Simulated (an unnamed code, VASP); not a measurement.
# SnSe in VASP and in the unnamed code

```
Sn Se
1.0
    11.42000    0.00000    0.00000
     0.00000    4.19000    0.00000
     0.00000    0.00000    4.46000
Sn Se
4 4
Direct
  0.87700 0.75000 0.90900
  0.62300 0.25000 0.40900
  0.37700 0.75000 0.59100
  0.12300 0.25000 0.09100
  0.64300 0.75000 0.98400
  0.85700 0.25000 0.48400
  0.14300 0.75000 0.51600
  0.35700 0.25000 0.01600
```

Alike in both runs: task single point; functional PBE; k mesh 1 × 2 × 2; occupations fermi-dirac, width 0.05 eV; no spin polarisation.

```csv
,VASP,unnamed code
version,VASP 6.6.1,unnamed code
potentials or method,"VASP PAW PBE potentials, release 64 (Sn_d, Se)",unnamed-code PAW
plane-wave cutoff (eV),520,420
valence electrons in the cell,80,120
```

The unnamed code gave:

```
gap on the k mesh at the Fermi level (eV)                     : 1.08
least direct gap on the mesh (eV)                             : 1.30
pressure (GPa)                                                : 3.0
traceless stress, the component that is largest in VASP (GPa) : 2.39
rms of the force components (eV/Å)                            : 0.335
```

Q: Which values does VASP return?

A: gap on the k mesh at the Fermi level (eV): 1.07; least direct gap on the mesh (eV): 1.29; pressure (GPa): 3.1; traceless stress, the component that is largest in VASP (GPa): 2.39; rms of the force components (eV/Å): 0.331.

Atom by atom the forces differ by 0.006 eV/Å (rms over components). VASP's potentials hold 80 valence electrons a cell and the unnamed code's 120, so a difference there can come from the potentials and not from the codes.

The k mesh is coarse, so the values compare programs but aren't converged.

Time and hardware:

|  | VASP | unnamed code |
| --- | --- | --- |
| wall time | not given | 10 s |
| run on | 1 core | 2 threads |
| processor | Intel Xeon 8259CL | Intel Xeon at 2.5 GHz (Skylake/Cascade Lake) |
| launch command | `mpirun -np 1 vasp_std > vasp.out` | `dft run input.yaml --threads 2 --pin off --max-ram 5120MiB --backend cpu --events-out ev --progress --plain --runs-dir out` |

Each time is that of a single run on a shared host, so it is rough. A time includes anything else that the run computed. The unnamed code was a development build.
